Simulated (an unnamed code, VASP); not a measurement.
## One calculation of Ge, two programs

```
CELL_PARAMETERS angstrom
0.00000 2.90909 2.61396
2.90909 0.00000 2.61396
2.90909 2.90909 0.00000
ATOMIC_POSITIONS crystal
Ge 0.51167 0.48833 0.48833
Ge 0.73833 0.76167 0.76167
```

Change from the starting cell: mode 4 frozen in at -0.066 Å, strain +e along z and -e/2 along x and y -0.0700.

Alike in both runs: task single point; functional LDA; k mesh 14 × 14 × 14; occupations gaussian, width 0.15 eV; no spin polarisation.

```csv
,VASP,unnamed code
version,VASP 6.6.1,unnamed code
potentials or method,"VASP PAW LDA potentials, release 64 (Ge_d)","scalar-relativistic, plane waves, PAW"
plane-wave cutoff (eV),520,420
valence electrons in the cell,28,28
```

VASP gave:

- gap on the k mesh at the Fermi level (eV): none
- pressure (GPa): 0.9
- traceless stress, the component that is largest in VASP (GPa): -4.23
- rms of the force components (eV/Å): 0.848

Q: Which values does the unnamed code return?

A: gap on the k mesh at the Fermi level (eV): none; pressure (GPa): 0.8; traceless stress, the component that is largest in VASP (GPa): -4.18; rms of the force components (eV/Å): 0.841.

The unnamed code warns that its potentials were made for another functional, while VASP's fit it. LDA's correlation is that of Perdew and Zunger in VASP and of Perdew and Wang (1992) in the unnamed code. Atom by atom the forces differ by 0.007 eV/Å (rms over components). A gap of «none» marks a metal or a gap that the smearing closes.

Cost of the runs:

- unnamed code: 9.9 s of wall time on 1 thread of an AMD EPYC 9R45 (Zen 5), started by `dft run input.yaml --threads 1 --pin off --max-ram 2048MiB --backend cpu --events-out ev --progress --plain --runs-dir out`.

Each time is that of a single run on a shared host, so it is rough. A time includes anything else that the run computed. The unnamed code was a development build.
